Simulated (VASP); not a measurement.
A run of VASP 6.6.1 is set up as follows.

File INCAR:

```
SYSTEM = Ti
  PREC = Accurate
  ENCUT = 520
  EDIFF = 1E-6
  ISMEAR = -1
  SIGMA = 0.05
  LREAL = .False.
  LASPH = .True.
  NELM = 100
  ALGO = Normal
  ISIF = 2
  LWAVE = .False.
  LCHARG = .True.
  GGA = PS
  LELF = .True.
  LVHAR = .True.
  NBANDS = 25
```

The input KPOINTS:

```
regular mesh
0
Gamma
  7 7 10
  0 0 0
```

File POSCAR:

```
Ti
1.0
    4.5144444380      0.0000000000      0.0000000000
   -2.2572222190      3.9096235673      0.0000000000
    0.0000000000      0.0000000000      2.7986475343
Ti
3
Direct
    0.0000000000      0.0000000000      0.0000000000
    0.3333333333      0.6666666667      0.5000000000
    0.6666666667      0.3333333333      0.5000000000
```

Potentials or basis: VASP PAW PBE potentials, release 64 (Ti_sv).

Run with:

```sh
$ cat potpaw_PBE.64/Ti_sv/POTCAR > POTCAR
$ mpirun -np 1 vasp_std > vasp.out
```

Task: Predict the band gap on the k mesh.

Result: Zero (bands 18 and 19 overlap by 0.30 eV).

Task: What does it give for the pressure?

Result: -0.2 GPa.

Caveat: the PAW data sets were made with another functional, which shifts forces and pressure a little.

The PBEsol single point behind this (3 atoms in its input) needed 52 s of wall time on one MPI rank of Intel Xeon Platinum 8559C (Emerald Rapids). The host was shared with other jobs, which can slow a run.
